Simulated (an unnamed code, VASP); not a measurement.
Two plane-wave programs on Ca2MgAs3

```
CELL_PARAMETERS angstrom
4.10754 0.00000 0.00000
0.00000 4.10754 0.00000
0.00000 0.00000 8.24999
ATOMIC_POSITIONS crystal
Ca 0.50000 0.00000 0.66028
Ca 0.00000 0.50000 0.33972
Mg 0.50000 0.50000 0.00000
As 0.50000 0.00000 0.28216
As 0.00000 0.50000 0.71784
As 0.00000 0.00000 0.00000
```

Change from the starting cell: species swapped into the Hf2SiAs3 type (P-4m2, No. 115).

Alike in both runs: task relaxation of cell and atoms; functional PBE; k mesh 10 × 10 × 6; occupations gaussian, width 0.1 eV; no spin polarisation.

```csv
,VASP,unnamed code
version,VASP 6.6.1,unnamed code
potentials or method,"VASP PAW PBE potentials, release 64 (Ca_sv, Mg, As)","scalar-relativistic, plane waves, PAW"
plane-wave cutoff (eV),600,420
valence electrons in the cell,37,75
```

|  | VASP | unnamed code | unnamed code less VASP |
| --- | --- | --- | --- |
| gap on the k mesh at the Fermi level, each at its own relaxed structure (eV) | none | none | - |
| relaxed volume (Å³/atom) | 23.31 | 23.26 | -0.053 |
| relaxed length of the cell vector where the two differ most in proportion (Å) | 8.323 | 8.315 | -0.0081 |

A gap of «none» marks a metal or a gap that the smearing closes. VASP's potentials hold 37 valence electrons a cell and the unnamed code's 75, so a difference there can come from the potentials and not from the codes.

Cost of the runs:

|  | VASP | unnamed code |
| --- | --- | --- |
| wall time | not given | 171 s |
| run on | 1 core | 1 thread |
| processor | Intel Xeon 8259CL | Intel Xeon at 2.6 GHz (Ice Lake) |
| launch command | `mpirun -np 1 vasp_std > vasp.out` | `dft run input.yaml --threads 1 --pin off --max-ram 2560MiB --backend cpu --events-out ev --progress --plain --runs-dir out` |

Each run was timed once on a host shared with other jobs, which can slow it. The unnamed code's time covers its whole relaxation, of 4 steps. The unnamed code was a development build. These times show the scale of the cost.
